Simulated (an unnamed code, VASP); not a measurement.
# LiH2: VASP beside the unnamed code

```
Li H
1.0
     0.00000    3.14009    3.97008
     2.61011    0.00000    3.97008
     2.61011    3.14009    0.00000
Li H
2 4
Direct
  0.50000 0.50000 0.50000
  0.75000 0.75000 0.75000
  0.62500 0.12500 0.12500
  0.12500 0.12500 0.12500
  0.12500 0.12500 0.62500
  0.12500 0.62500 0.12500
```

Alike in both runs: task relaxation of cell and atoms; functional PBE; k mesh 6 × 6 × 6; occupations gaussian, width 0.1 eV; no spin polarisation.

```csv
,VASP,unnamed code
version,VASP 6.6.1,unnamed code
potentials or method,"VASP PAW PBE potentials, release 64 (Li_sv, H), cutoff 600 eV","scalar-relativistic, plane waves, PAW"
valence electrons in the cell,10,10
```

VASP gave:

```
gap on the k mesh at the Fermi level, each at its own relaxed structure (eV) : none
relaxed volume (Å³/atom)                                                     : 6.77
relaxed cell length with the largest relative difference (Å)                 : 5.261
```

Question: Estimate the unnamed code's values.

Answer: gap on the k mesh at the Fermi level, each at its own relaxed structure (eV): none; relaxed volume (Å³/atom): 6.84; relaxed cell length with the largest relative difference (Å): 5.721.

A gap of «none» marks a metal or a gap that the smearing closes. One of these differences is far larger than is usual between the two programs; its cause wasn't traced.

Noted on VASP's run: the cutoff is short for stress, so the pressure is rough; the volume moved by over 15 %.

Run times:

- unnamed code: 39 s of wall time on 1 thread of an Arm Neoverse V1, started by `dft run input.yaml --threads 1 --pin off --max-ram 2048MiB --backend cpu --events-out ev --progress --plain --runs-dir out`.

Each time is that of a single run on a host shared with other jobs, which can slow it. The unnamed code's time covers its whole relaxation, of 20 steps. The unnamed code was a development build.
